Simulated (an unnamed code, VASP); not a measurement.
## Ga2BAs3 in VASP and in the unnamed code

```
CELL_PARAMETERS angstrom
3.31094 -5.78614 0.03193
3.31094 5.78614 0.03193
-2.14695 0.00000 6.20713
ATOMIC_POSITIONS crystal
Ga 0.58751 0.41145 0.00049
Ga 0.24495 0.75568 0.00034
Ga 0.41145 0.58751 0.50049
Ga 0.75568 0.24495 0.50034
B 0.92328 0.07154 0.99562
B 0.07154 0.92328 0.49562
As 0.57918 0.74455 0.89333
As 0.16922 0.03600 0.84441
As 0.88831 0.33833 0.89081
As 0.03600 0.16922 0.34441
As 0.74455 0.57918 0.39333
As 0.33833 0.88831 0.39081
```

Alike in both runs: functional PBE; k mesh 3 × 3 × 3; occupations gaussian, width 0.2 eV; no spin polarisation.

The unnamed code relaxed the structure, and its values are those at the end. VASP's run is a single point on that final structure, the one shown.

```csv
,VASP,unnamed code
version,VASP 6.6.1,unnamed code
potentials or method,"VASP PAW PBE potentials, release 64 (Ga_d, B, As)","scalar-relativistic, plane waves, PAW"
plane-wave cutoff (eV),520,420
valence electrons in the cell,88,148
```

```csv
,VASP,unnamed code,unnamed code less VASP
gap on the k mesh at the Fermi level (eV),0.94,0.94,+0.003
least direct gap on the mesh (eV),0.94,0.94,+0.003
pressure (GPa),0.2,0.0,-0.24
rms of the force components (eV/Å),0.008,0.006,-0.0019
```

VASP's potentials hold 88 valence electrons a cell and the unnamed code's 148, so a difference there can come from the potentials and not from the codes.

Cost of the runs:

- unnamed code: 183 s of wall time on 1 thread of an Intel Xeon Platinum 8259CL (Skylake/Cascade Lake), started by `dft run input.yaml --threads 1 --pin off --max-ram 2560MiB --backend cpu --events-out ev --progress --plain --runs-dir out`.

Each run was timed once on a host shared with other jobs, which can slow it. The unnamed code's time covers its whole relaxation, of 6 steps. The unnamed code was a development build. These times show the scale of the cost.
